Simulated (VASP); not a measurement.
# Rh (Pm-3m) in VASP: further runs

Rh is run at these levels: PBE, PBEsol; tasks: electric field gradients.

Everything below comes from runs of VASP 6.6.1. Logs are shortened: lines on timing, memory, paths and dates and some standing lists are left out, and cuts for length are marked.

### Step 1. The cell of the first run

Symmetry: Pm-3m, No. 221, cubic system. Conventional cell: a = 2.536 Å, b = 2.536 Å, c = 2.536 Å, α = 90.00°, β = 90.00°, γ = 90.00°. Within 3.3 Å of Rh (site symmetry m-3m) lie 6 Rh at 2.54 Å.

This isn't the form of Rh at room conditions, which is fcc.

### Step 2. Electric field gradients, PBE, non-collinear spin, zero start, spin-orbit coupling

Contents of INCAR:

```
PREC = Accurate
ENCUT = 400
EDIFF = 1E-8
ISMEAR = -1
SIGMA = 0.08
LREAL = False
LASPH = True
NELM = 200
ALGO = Normal
ISIF = 2
LWAVE = False
LCHARG = False
LNONCOLLINEAR = True
MAGMOM = 0 0 0
LORBIT = 11
LSORBIT = True
GGA_COMPAT = False
LORBMOM = True
LMAXMIX = 4
GGA = PE
LEFG = True
NBANDS = 26
```

Contents of KPOINTS:

```
regular mesh
0
Gamma
  14 14 14
```

Contents of POSCAR:

```
Rh
1.0
    2.5361034544      0.0000000000      0.0000000000
    0.0000000000      2.5361034544      0.0000000000
    0.0000000000      0.0000000000      2.5361034544
Rh
1
Direct
    0.0000000000      0.0000000000      0.0000000000
```

Potentials or basis: VASP PAW PBE potentials, release 64 (Rh_pv).

Run with:

```
cat potpaw_PBE.64/Rh_pv/POTCAR > POTCAR
mpirun -np 1 vasp_ncl > vasp.out
```

OUTCAR:

```text
PREC = Accurate
   ENCUT = 400
   EDIFF = 1E-8
   ISMEAR = -1
   LREAL = False
   LASPH = True
   NELM = 200
   ISIF = 2
   LNONCOLLINEAR = True
   LORBIT = 11
   LSORBIT = True
   GGA = PE

 ion  position               nearest neighbor table
   1  0.000  0.000  0.000-

  LATTYP: Found a simple cubic cell.
 ALAT       =     2.5361034544

  Lattice vectors:

 A1 = (   2.5361034544,   0.0000000000,   0.0000000000)
 A2 = (   0.0000000000,   2.5361034544,   0.0000000000)
 A3 = (   0.0000000000,   0.0000000000,   2.5361034544)

Analysis of symmetry for initial positions (statically):
=====================================================================
 Subroutine PRICEL returns:
 Original cell was already a primitive cell.

 Routine SETGRP: Setting up the symmetry group for a
 simple cubic supercell.

 Subroutine GETGRP returns: Found 48 space group operations
 (whereof 48 operations were pure point group operations)
 out of a pool of 48 trial point group operations.

The static configuration has the point symmetry O_h .

Analysis of symmetry for dynamics (positions and initial velocities):
=====================================================================
 Subroutine PRICEL returns:
 Original cell was already a primitive cell.

 Routine SETGRP: Setting up the symmetry group for a
 simple cubic supercell.

 Subroutine GETGRP returns: Found 48 space group operations
 (whereof 48 operations were pure point group operations)
 out of a pool of 48 trial point group operations.

The dynamic configuration has the point symmetry O_h .

Analysis of structural, dynamic, and magnetic symmetry:
=====================================================================
 Subroutine PRICEL returns:
 Original cell was already a primitive cell.

 Routine SETGRP: Setting up the symmetry group for a
 simple cubic supercell.

 Subroutine GETGRP returns: Found 48 space group operations
 (whereof 48 operations were pure point group operations)
 out of a pool of 48 trial point group operations.

The overall configuration has the point symmetry O_h .

 Subroutine INISYM returns: Found 48 space group operations
 (whereof 48 operations are pure point group operations),
 and found     1 'primitive' translations

----------------------------------------------------------------------------------------

                                     Primitive cell

  volume of cell :      16.3118

  direct lattice vectors                    reciprocal lattice vectors
     2.536103454  0.000000000  0.000000000     0.394305681  0.000000000  0.000000000
     0.000000000  2.536103454  0.000000000     0.000000000  0.394305681  0.000000000
     0.000000000  0.000000000  2.536103454     0.000000000  0.000000000  0.394305681

  length of vectors
     2.536103454  2.536103454  2.536103454     0.394305681  0.394305681  0.394305681

  position of ions in fractional coordinates (direct lattice)
     0.000000000  0.000000000  0.000000000

  ion indices of the primitive-cell ions
   primitive index   ion index
                 1           1

----------------------------------------------------------------------------------------

 KPOINTS: regular mesh

Automatic generation of k-mesh.
 Grid dimensions read from file:
 generate k-points for:   14   14   14

 Generating k-lattice:

  Cartesian coordinates                     Fractional coordinates (reciprocal lattice)
     0.028164692  0.000000000  0.000000000     0.071428571  0.000000000  0.000000000
     0.000000000  0.028164692  0.000000000     0.000000000  0.071428571  0.000000000
[... 90 lines left out ...]
  volume of cell :       16.31
 maximum number of plane-waves:       616
 NGX is ok and might be reduce to    18
   NGX =  9   NGY =  9   NGZ =  9

 number of electron      15.0000000 magnetization       0.0000000      0.0000000      0.0000000

 number of electron      14.9999994 magnetization      -0.0000000     -0.0000000     -0.0000000

 number of electron      14.9999994 magnetization      -0.0000000      0.0000000      0.0000000

 number of electron      14.9999994 magnetization       0.0000000     -0.0000000     -0.0000000

 Free energy of the ion-electron system (eV)
  ---------------------------------------------------
  ext. energy  EPLUGINS =         0.00000000
  ---------------------------------------------------
  free energy    TOTEN  =        -6.65137394 eV

  energy without entropy =       -6.61604426  energy(sigma->0) =       -6.63370910

 E-fermi :   9.2034     XC(G=0): -12.7994

 val. band max:        9.1995555469   @ k =   0.2143   0.1429   0.1429
 cond. band min:       9.2110045205   @ k =   0.3571   0.3571   0.1429
 fundamental gap:      0.0114489737
 Fermi energy:         9.2034135698

 k-point     1 :       0.0000    0.0000    0.0000
  band No.  band energies     occupation
      1     -39.3879      1.00000
      2     -39.3879      1.00000
      3     -35.5560      1.00000
      4     -35.5560      1.00000
      5     -35.5560      1.00000
      6     -35.5560      1.00000
[... 685 lines left out ...]
     25      30.4226      0.00000
     26      30.4226      0.00000

 [... further k-points ...]

------------------------ aborting loop because EDIFF is reached ----------------------------------------

  FORCE on cell =-STRESS in cart. coord.  units (eV):
  Direction    XX          YY          ZZ          XY          YZ          ZX
  --------------------------------------------------------------------------------------
  -------------------------------------------------------------------------------------
  Total       -0.0798150     -0.0798150     -0.0798150     -0.0000000      0.0000000     -0.0000000
  in kB       -7.8396041     -7.8396041     -7.8396041     -0.0000000      0.0000000     -0.0000000
  external PRESSURE =      -7.8396041 kB  Pullay stress =       0.0000000 kB

 VOLUME and BASIS-vectors are now :
 -----------------------------------------------------------------------------
  energy-cutoff  :      400.00
  volume of cell :       16.31
      direct lattice vectors                 reciprocal lattice vectors
     2.536103454  0.000000000  0.000000000     0.394305681  0.000000000  0.000000000
     0.000000000  2.536103454  0.000000000     0.000000000  0.394305681  0.000000000
     0.000000000  0.000000000  2.536103454     0.000000000  0.000000000  0.394305681

 POSITION                                       TOTAL-FORCE (eV/Angst)
 -----------------------------------------------------------------------------------
      0.00000      0.00000      0.00000         0.000000      0.000000      0.000000
 -----------------------------------------------------------------------------------
    total drift:                                0.000000      0.000000      0.000000

  FREE ENERGIE OF THE ION-ELECTRON SYSTEM (eV)
  ---------------------------------------------------
  free  energy   TOTEN  =        -6.6513739393 eV

  energy  without entropy=       -6.6160442578  energy(sigma->0) =       -6.63370910

 Electric field gradients (V/A^2)
---------------------------------------------------------------------
 ion       V_xx      V_yy      V_zz      V_xy      V_xz      V_yz
---------------------------------------------------------------------
   1      -0.000    -0.000     0.000     0.000    -0.000    -0.000
---------------------------------------------------------------------

 Electric field gradients after diagonalization (V/A^2)
 (convention: |V_zz| > |V_xx| > |V_yy|)
----------------------------------------------------------------------
 ion       V_xx      V_yy      V_zz     asymmetry (V_yy - V_xx)/ V_zz
----------------------------------------------------------------------
   1      -0.000    -0.000     0.000       0.139
----------------------------------------------------------------------

           NMR quadrupolar parameters

 Cq : quadrupolar parameter    Cq=e*Q*V_zz/h
 eta: asymmetry parameters     (V_yy - V_xx)/ V_zz
 Q  : nuclear electric quadrupole moment in mb (millibarn)
----------------------------------------------------------------------
 ion       Cq(MHz)       eta       Q (mb)
----------------------------------------------------------------------
   1       0.000       0.139       1.000
----------------------------------------------------------------------

 orbital moment (x)

 # of ion     p       d       tot
 ----------------------------------------
  1         0.000   0.000   0.000
 ----------------------------------------
            0.000   0.000   0.000

 orbital moment (y)

 # of ion     p       d       tot
 ----------------------------------------
  1         0.000  -0.000  -0.000
 ----------------------------------------
            0.000  -0.000  -0.000

 orbital moment (z)

 # of ion     p       d       tot
 ----------------------------------------
  1         0.000   0.000   0.000
 ----------------------------------------
            0.000   0.000   0.000

 Spin-Orbit-Coupling matrix elements

 Ion:    1  E_soc:     -0.3238692
 l=   1
     0.0000000    -0.0417571    -0.0417571
    -0.0417571     0.0000000    -0.0417571
    -0.0417571    -0.0417571     0.0000000
 l=   2
     0.0000000    -0.0044928     0.0000000    -0.0044928    -0.0077283
    -0.0044928     0.0000000    -0.0057962    -0.0044928    -0.0019321
     0.0000000    -0.0057962     0.0000000    -0.0057962     0.0000000
    -0.0044928    -0.0044928    -0.0057962     0.0000000    -0.0019321
    -0.0077283    -0.0019321     0.0000000    -0.0019321     0.0000000
 l=   3
     0.0000000     0.0000000     0.0000000     0.0000000     0.0000000     0.0000000     0.0000000
     0.0000000     0.0000000     0.0000000     0.0000000     0.0000000     0.0000000     0.0000000
     0.0000000     0.0000000     0.0000000     0.0000000     0.0000000     0.0000000     0.0000000
     0.0000000     0.0000000     0.0000000     0.0000000     0.0000000     0.0000000     0.0000000
     0.0000000     0.0000000     0.0000000     0.0000000     0.0000000     0.0000000     0.0000000
     0.0000000     0.0000000     0.0000000     0.0000000     0.0000000     0.0000000     0.0000000
     0.0000000     0.0000000     0.0000000     0.0000000     0.0000000     0.0000000     0.0000000

 total charge

# of ion       s       p       d       tot
------------------------------------------
    1        0.408   6.203   7.172  13.782

 magnetization (x)

# of ion       s       p       d       tot
------------------------------------------
    1        0.000  -0.000   0.000   0.000

 magnetization (y)

# of ion       s       p       d       tot
------------------------------------------
    1        0.000   0.000   0.000   0.000

 magnetization (z)

# of ion       s       p       d       tot
------------------------------------------
    1       -0.000  -0.000  -0.000  -0.000
```

It took 1.8 min on 1 thread of Intel Xeon 8481C, shared host; peak memory 0.18 GiB.

What came out:

```
Free energy                                           : -6.6514 eV
Pressure                                              : -0.8 GPa
Net moment                                            : 0.00 μB per cell
Largest electric field gradient by atom               : under 0.05 V/Å² on every atom
Valence electrons inside the program's atomic spheres : Rh 13.78
```

Moments on the atoms (μB; x, y, z):
```
Rh  0.00 0.00 0.00
```

(Continued in part 2 of 2.)
